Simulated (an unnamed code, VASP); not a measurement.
**Ti: VASP beside the unnamed code**

POSCAR

```
Ti
1.0
    0.0000000000      1.9792500000      1.9792500000
    1.9792500000      0.0000000000      1.9792500000
    1.9792500000      1.9792500000      0.0000000000
Ti
1
Direct
    0.0000000000      0.0000000000      0.0000000000
```

File INCAR.step1:

```
ALGO     = Normal         # electronic algorithm
EDIFF    = 1E-4           # SCF threshold, eV
ENCUT    = 520            # plane-wave cutoff, eV
GGA      = PE             # functional
ISMEAR   = 0              # smearing method
LASPH    = True           # aspherical terms in the spheres
LCHARG   = False          # write CHGCAR
LREAL    = False          # projectors in reciprocal space
LWAVE    = True           # write WAVECAR
NBANDS   = 12             # bands
NELM     = 100            # most SCF steps
PREC     = Accurate       # precision mode
SIGMA    = 0.15           # smearing width, eV
```

Contents of INCAR.step2:

```
ALGO     = Normal         # electronic algorithm
EDIFF    = 1E-6           # SCF threshold, eV
ENCUT    = 520            # plane-wave cutoff, eV
ISIF     = 2              # what is computed and relaxed
ISMEAR   = 0              # smearing method
ISTART   = 1            
LASPH    = True           # aspherical terms in the spheres
LCHARG   = True           # write CHGCAR
LELF     = True           # ELF
LMIXTAU  = True         
LREAL    = False          # projectors in reciprocal space
LVHAR    = True         
LWAVE    = False          # write WAVECAR
METAGGA  = R2SCAN         # meta-GGA
NBANDS   = 12             # bands
NELM     = 100            # most SCF steps
PREC     = Accurate       # precision mode
SIGMA    = 0.15           # smearing width, eV
```

Contents of KPOINTS:

```
k-points
0
Gamma
  20 20 20
```

Input for the unnamed code:

```yaml
crystal:
  lattice:
    - [0.0, 1.97925, 1.97925]
    - [1.97925, 0.0, 1.97925]
    - [1.97925, 1.97925, 0.0]
  atoms:
    - { symbol: Ti, position: [0.0, 0.0, 0.0] }
basis:
  ecutwfc: 500
kpoints:
  mp_grid: { grid: [20, 20, 20] }
hamiltonian:
  xc: r2scan
scf:
  occupations: { method: gaussian, width: 0.15 }
output:
  forces: true
  stress: true
  eigenvalues: true
```

Change from the starting cell: strain -0.025 along x and y, -0.025 along z, atoms carried along.

Alike in both runs: task single point; functional r2SCAN; k mesh 20 × 20 × 20; occupations gaussian, width 0.15 eV; no spin polarisation.

```csv
,VASP,unnamed code
version,VASP 6.6.1,unnamed code
potentials or method,"VASP PAW PBE potentials, release 64 (Ti_sv)","scalar-relativistic, plane waves, PAW"
plane-wave cutoff (eV),520,500
valence electrons in the cell,12,12
```

```csv
,VASP,unnamed code,unnamed code less VASP
gap on the k mesh at the Fermi level (eV),none,none,-
pressure (GPa),15.6,15.1,-0.50
```

VASP's potentials were made for PBE, not for r2SCAN. A gap of «none» marks a metal or a gap that the smearing closes. The functional is the same, so the differences come from potentials, cutoffs and numerics.

Cost of the runs:

|  | VASP | unnamed code |
| --- | --- | --- |
| wall time | not given | 6.2 s |
| run on | 1 core | 1 thread |
| processor | Intel Xeon Platinum 8375C (Ice Lake) | Arm Neoverse V1 |
| launch command | `mpirun -np 1 vasp_std > vasp.out` | `dft run input.yaml --threads 1 --pin off --max-ram 2560MiB --backend cpu --events-out ev --progress --plain --runs-dir out` |

Each run was timed once on a shared host, so it is rough. A run may also have computed things that aren't shown. The unnamed code was a development build.
